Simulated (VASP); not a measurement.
# Fe (Im-3m) in VASP: vibrations by perturbation theory with PBE

Aim: the vibrations by perturbation theory of Fe with PBE.

Program: VASP 6.6.1. These are calculated values, not measurements. Logs are shortened: lines on timing, memory, paths and dates and some standing lists are left out, and cuts for length are marked.

### Step 1. The cell of the first run

It takes space group Im-3m (No. 229, cubic). Conventional cell: a = 2.830 Å, b = 2.830 Å, c = 2.830 Å, α = 90.00°, β = 90.00°, γ = 90.00°. Fe (site symmetry m-3m) has 14 Fe at 2.45 to 2.83 Å within 3.2 Å.

### Step 2. Vibrations by perturbation theory, PBE, collinear spin, ferromagnetic start

Input file INCAR:

```
PREC = Accurate ; ENCUT = 600
EDIFF = 1E-8 ; ISMEAR = 0
SIGMA = 0.1 ; LREAL = False
LASPH = True ; NELM = 200
ALGO = Normal ; ISIF = 2
LWAVE = False ; LCHARG = True
ISPIN = 2 ; MAGMOM = 2.2
LORBIT = 11 ; LMAXMIX = 4
GGA = PE ; NBANDS = 14
IBRION = 8 ; NSW = 1
GGA_COMPAT = False
```

Input file KPOINTS:

```
Automatic mesh
0
Gamma
  12 12 12
```

Input file POSCAR:

```
Fe
1.0
   -1.4150000000      1.4150000000      1.4150000000
    1.4150000000     -1.4150000000      1.4150000000
    1.4150000000      1.4150000000     -1.4150000000
Fe
1
Direct
    0.0000000000      0.0000000000      0.0000000000
```

Potentials or basis: VASP PAW PBE potentials, release 64 (Fe).

On the command line:

```bash
$ cat potpaw_PBE.64/Fe/POTCAR > POTCAR
$ mpirun -np 1 vasp_std > vasp.out
```

OUTCAR:

```text
PREC = Accurate
   ENCUT = 600
   EDIFF = 1E-8
   ISMEAR = 0
   LREAL = False
   LASPH = True
   NELM = 200
   ISIF = 2
   ISPIN = 2
   LORBIT = 11
   GGA = PE
   IBRION = 8
   NSW = 1

 ion  position               nearest neighbor table
   1  0.000  0.000  0.000-

  LATTYP: Found a body centered cubic cell.
 ALAT       =     2.8300000000

  Lattice vectors:

 A1 = (  -1.4150000000,   1.4150000000,   1.4150000000)
 A2 = (   1.4150000000,  -1.4150000000,   1.4150000000)
 A3 = (   1.4150000000,   1.4150000000,  -1.4150000000)

Analysis of symmetry for initial positions (statically):
=====================================================================
 Subroutine PRICEL returns:
 Original cell was already a primitive cell.

 Routine SETGRP: Setting up the symmetry group for a
 body centered cubic supercell.

 Subroutine GETGRP returns: Found 48 space group operations
 (whereof 48 operations were pure point group operations)
 out of a pool of 48 trial point group operations.

The static configuration has the point symmetry O_h .

Analysis of symmetry for dynamics (positions and initial velocities):
=====================================================================
 Subroutine PRICEL returns:
 Original cell was already a primitive cell.

 Routine SETGRP: Setting up the symmetry group for a
 body centered cubic supercell.

 Subroutine GETGRP returns: Found 48 space group operations
 (whereof 48 operations were pure point group operations)
 out of a pool of 48 trial point group operations.

The dynamic configuration has the point symmetry O_h .

Analysis of structural, dynamic, and magnetic symmetry:
=====================================================================
 Subroutine PRICEL returns:
 Original cell was already a primitive cell.

 Routine SETGRP: Setting up the symmetry group for a
 body centered cubic supercell.

 Subroutine GETGRP returns: Found 48 space group operations
 (whereof 48 operations were pure point group operations)
 out of a pool of 48 trial point group operations.

The overall configuration has the point symmetry O_h .

 Subroutine INISYM returns: Found 48 space group operations
 (whereof 48 operations are pure point group operations),
 and found     1 'primitive' translations

----------------------------------------------------------------------------------------

                                     Primitive cell

  volume of cell :      11.3326

  direct lattice vectors                    reciprocal lattice vectors
    -1.415000000  1.415000000  1.415000000     0.000000000  0.353356890  0.353356890
     1.415000000 -1.415000000  1.415000000     0.353356890  0.000000000  0.353356890
     1.415000000  1.415000000 -1.415000000     0.353356890  0.353356890  0.000000000

  length of vectors
     2.450851893  2.450851893  2.450851893     0.499722107  0.499722107  0.499722107

  position of ions in fractional coordinates (direct lattice)
     0.000000000  0.000000000  0.000000000

  ion indices of the primitive-cell ions
   primitive index   ion index
                 1           1

----------------------------------------------------------------------------------------

 KPOINTS: Automatic mesh

Automatic generation of k-mesh.
 Grid dimensions read from file:
 generate k-points for:   12   12   12

 Generating k-lattice:

  Cartesian coordinates                     Fractional coordinates (reciprocal lattice)
     0.000000000  0.029446408  0.029446408     0.083333333  0.000000000  0.000000000
     0.029446408  0.000000000  0.029446408     0.000000000  0.083333333  0.000000000
     0.029446408  0.029446408  0.000000000     0.000000000  0.000000000  0.083333333

  Length of vectors
     0.041643509  0.041643509  0.041643509

  Shift w.r.t. Gamma in fractional coordinates (k-lattice)
     0.000000000  0.000000000  0.000000000

[... 104 lines left out ...]
 fundamental gap:      0.0292262356
 Fermi energy:         5.8602155834

 spin component 1

 k-point     1 :       0.0000    0.0000    0.0000
  band No.  band energies     occupation
      1      -2.5958      1.00000
      2       3.5333      1.00000
      3       3.5333      1.00000
      4       3.5333      1.00000
      5       4.7492      1.00000
      6       4.7492      1.00000
      7      30.8997      0.00000
      8      30.8997      0.00000
      9      30.8997      0.00000
     10      35.9978      0.00000
     11      35.9978      0.00000
     12      38.3091      0.00000
     13      38.3091      0.00000
     14      38.3091      0.00000
[... 379 lines left out ...]
      3       4.5142      1.00000
      4       4.8635      1.00000
      5       4.9477      1.00000
      6       8.6001      0.00000
      7      13.3163      0.00000
      8      21.6849      0.00000
      9      23.0425      0.00000
     10      32.5749      0.00000
     11      36.8590      0.00000
     12      40.9861      0.00000
     13      44.7980      0.00000
     14      46.7735      0.00000

 [... further k-points ...]

 spin component 2

 k-point     1 :       0.0000    0.0000    0.0000
  band No.  band energies     occupation
      1      -2.4332      1.00000
      2       5.4437      1.00000
      3       5.4438      1.00000
      4       5.4438      1.00000
      5       7.5015      0.00000
      6       7.5016      0.00000
      7      30.6417      0.00000
      8      30.6417      0.00000
      9      30.6417      0.00000
     10      36.1876      0.00000
     11      36.1876      0.00000
     12      38.9635      0.00000
     13      38.9635      0.00000
     14      38.9635      0.00000
[... 379 lines left out ...]
      3       5.5339      1.00000
      4       7.4527      0.00000
      5       7.7705      0.00000
      6       9.8937      0.00000
      7      14.6077      0.00000
      8      22.0590      0.00000
      9      23.6624      0.00000
     10      32.7501      0.00000
     11      37.4569      0.00000
     12      41.0242      0.00000
     13      44.8274      0.00000
     14      47.6223      0.00000

 [... further k-points ...]

------------------------ aborting loop because EDIFF is reached ----------------------------------------

  FORCE on cell =-STRESS in cart. coord.  units (eV):
  Direction    XX          YY          ZZ          XY          YZ          ZX
  --------------------------------------------------------------------------------------
  -------------------------------------------------------------------------------------
  Total        0.0202645      0.0202645      0.0202645      0.0000000      0.0000000     -0.0000000
  in kB        2.8649468      2.8649468      2.8649468      0.0000000      0.0000000     -0.0000000
  external PRESSURE =       2.8649468 kB  Pullay stress =       0.0000000 kB

 VOLUME and BASIS-vectors are now :
 -----------------------------------------------------------------------------
  energy-cutoff  :      600.00
  volume of cell :       11.33
      direct lattice vectors                 reciprocal lattice vectors
    -1.415000000  1.415000000  1.415000000     0.000000000  0.353356890  0.353356890
     1.415000000 -1.415000000  1.415000000     0.353356890  0.000000000  0.353356890
     1.415000000  1.415000000 -1.415000000     0.353356890  0.353356890  0.000000000

 POSITION                                       TOTAL-FORCE (eV/Angst)
 -----------------------------------------------------------------------------------
      0.00000      0.00000      0.00000        -0.000000      0.000000     -0.000000
 -----------------------------------------------------------------------------------
    total drift:                                0.000000     -0.000000      0.000000

  FREE ENERGIE OF THE ION-ELECTRON SYSTEM (eV)
  ---------------------------------------------------
  free  energy   TOTEN  =        -8.2451474862 eV

  energy  without entropy=       -8.2388495445  energy(sigma->0) =       -8.24199852

[... ionic steps 2 to 3 ...]

--------------------------------------- Ionic step        4  -------------------------------------------

 Free energy of the ion-electron system (eV)
  ---------------------------------------------------
  ---------------------------------------------------
  free energy    TOTEN  =        -0.15215282 eV

  energy without entropy =       -0.15215282

------------------------ aborting loop because EDIFF is reached ----------------------------------------

 INTERNAL STRAIN TENSOR  FOR ION    1  DIRECTION 1   (eV/Angst):
 -----------------------------------------------------------------------------
     0.00737  0.00000  0.00000
    -0.00000  0.00072 -0.00000
    -0.00000 -0.00000  0.00072

 INTERNAL STRAIN TENSOR FOR ION    1 for displacements in x,y,z  (eV/Angst):
          X           Y           Z          XY          YZ          ZX
  --------------------------------------------------------------------------------
  x     0.00000     0.00000     0.00000     0.00000     0.00000     0.00000
  y     0.00000     0.00000     0.00000     0.00000     0.00000     0.00000
  z     0.00000     0.00000     0.00000     0.00000     0.00000     0.00000

 SECOND DERIVATIVES (NOT SYMMETRIZED)
 ------------------------------------
               1X          1Y          1Z
  1X    -0.022976    0.000000    0.000000
  1Y     0.000000   -0.022976    0.000000
  1Z     0.000000    0.000000   -0.022976

 Eigenvectors and eigenvalues of the dynamical matrix
 ----------------------------------------------------

   1 f  =    0.317097 THz     1.992381 2PiTHz   10.577225 cm-1     1.311408 meV
             X         Y         Z           dx          dy          dz
      0.000000  0.000000  0.000000     1.000000    0.000000    0.000000

   2 f  =    0.317097 THz     1.992381 2PiTHz   10.577225 cm-1     1.311408 meV
             X         Y         Z           dx          dy          dz
      0.000000  0.000000  0.000000     0.000000    1.000000    0.000000

   3 f  =    0.317097 THz     1.992381 2PiTHz   10.577225 cm-1     1.311408 meV
             X         Y         Z           dx          dy          dz
      0.000000  0.000000  0.000000     0.000000    0.000000    1.000000

--------------------------------------------------------------------------------------------------------

 ELASTIC MODULI CONTR FROM IONIC RELAXATION (kBar)
 Direction    XX          YY          ZZ          XY          YZ          ZX
 --------------------------------------------------------------------------------
 XX           0.0000      0.0000      0.0000      0.0000      0.0000      0.0000
 YY           0.0000      0.0000      0.0000      0.0000      0.0000      0.0000
 ZZ           0.0000      0.0000      0.0000      0.0000      0.0000      0.0000
 XY           0.0000      0.0000      0.0000      0.0000      0.0000      0.0000
 YZ           0.0000      0.0000      0.0000      0.0000      0.0000      0.0000
 ZX           0.0000      0.0000      0.0000      0.0000      0.0000      0.0000
 --------------------------------------------------------------------------------

 total charge

# of ion       s       p       d       tot
------------------------------------------
    1        0.488   0.545   6.240   7.273

 magnetization (x)

# of ion       s       p       d       tot
------------------------------------------
    1       -0.013  -0.058   2.257   2.186
```

Wall time 1.7 min (1 thread of Intel Xeon (Emerald Rapids), shared host); peak memory 0.23 GiB.

Results:

* Net moment: 2.19 μB per cell
* Site moments: Fe +2.19 μB
* Valence electrons inside the program's atomic spheres: Fe 7.27
